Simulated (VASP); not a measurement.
Set up this calculation in VASP 6.6.1, as the native input.

```
Task                   : single point
Functional             : PBE
Potentials or basis    : VASP PAW PBE potentials, release 64 (Co, Pt, O)
Cutoff                 : 520 eV
k mesh                 : 18 × 18 × 18
Occupations            : gaussian, width 0.1 eV
Spin                   : no spin polarisation
Dipole correction      : no
Further INCAR settings : ALGO = Normal; EDIFF = 1e-06; NBANDS = 24
```

The structure of CoPtO2 lies in POSCAR:

```
CoPtO2
1.0
    1.4273949777      0.8241068746      5.9610846707
   -1.4273949777      0.8241068746      5.9610846707
    0.0000000000     -1.6482137492      5.9610846707
Co Pt O
1 1 2
Direct
    0.5000000000      0.5000000000      0.5000000000
    0.0000000000      0.0000000000      0.0000000000
    0.8876528273      0.8876528273      0.8876528273
    0.1123471727      0.1123471727      0.1123471727
```

These files were run (other wordings do the same):

INCAR

```
SYSTEM = CoPtO2
  PREC = Accurate
  ENCUT = 520
  EDIFF = 1E-6
  ISMEAR = 0
  SIGMA = 0.1
  LREAL = .False.
  LASPH = .True.
  NELM = 100
  ALGO = Normal
  ISIF = 2
  LWAVE = .False.
  LCHARG = .False.
  GGA = PE
  NBANDS = 24
```

KPOINTS

```
regular mesh
0
Gamma
  18 18 18
  0 0 0
```

Potentials or basis: VASP PAW PBE potentials, release 64 (Co, Pt, O).

Run with:

```bash
$ cat potpaw_PBE.64/Co/POTCAR potpaw_PBE.64/Pt/POTCAR potpaw_PBE.64/O/POTCAR > POTCAR
$ mpirun -np 1 vasp_std > vasp.out
```

Results of the run:

```
Pressure      : 0.1 GPa
Largest force : 0.019 eV/Å
```

Caveat: an odd number of electrons without spin polarisation forces a metal; a magnetic or distorted state may lie lower; the run has no spin polarisation.

Wall time 21 min on 1 thread of Intel(R) Xeon(R) 6975P-C (Granite Rapids) (shared host), peak memory 0.81 GiB.
